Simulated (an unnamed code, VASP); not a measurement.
One calculation of TiInP, two programs

```xyz
6
Lattice="0.0005 -0.0012 -3.8461 2.2221 -3.8482 0.0013 -5.8379 -3.3722 0.0005" Properties=species:S:1:pos:R:3 pbc="T T T"
Ti   -1.4535   -6.4357   -1.9214
Ti   -0.0472   -2.1304   -1.9223
In   -1.7527   -3.8957    0.0009
In   -0.2196    0.1903    0.0000
P    -3.4773   -5.0585   -1.9219
P     0.1341   -4.5717   -1.9218
```

Change from the starting cell: cell x2, atoms moved at random (sigma 0.1 Å) and cell strained at random (1.5 %), then relaxed without symmetry.

Alike in both runs: functional PBE; k mesh 6 × 6 × 4; occupations gaussian, width 0.2 eV; no spin polarisation.

The unnamed code relaxed the structure, and its values are those at the end. VASP's run is a single point on that final structure, the one shown.

|  | VASP | unnamed code |
| --- | --- | --- |
| version | VASP 6.6.1 | unnamed code |
| potentials or method | VASP PAW PBE potentials, release 64 (Ti_sv, In_d, P) | scalar-relativistic, plane waves, PAW |
| plane-wave cutoff (eV) | 520 | 420 |
| valence electrons in the cell | 60 | 60 |

|  | VASP | unnamed code | unnamed code less VASP |
| --- | --- | --- | --- |
| gap on the k mesh at the Fermi level (eV) | none | none | - |
| pressure (GPa) | 0.1 | 0.2 | +0.04 |
| rms of the force components (eV/Å) | 0.006 | 0.006 | -0.0007 |

A gap of «none» marks a metal or a gap that the smearing closes. The functional is the same, so the differences come from potentials, cutoffs and numerics.

How long it took:

- unnamed code: 225 s of wall time on 1 thread of an Arm Neoverse V2, started by `dft run input.yaml --threads 1 --pin off --max-ram 2048MiB --backend cpu --events-out ev --progress --plain --runs-dir out`.

Each time is that of a single run on a host shared with other jobs, which can slow it. The unnamed code's time covers its whole relaxation, of 7 steps. The unnamed code was a development build.
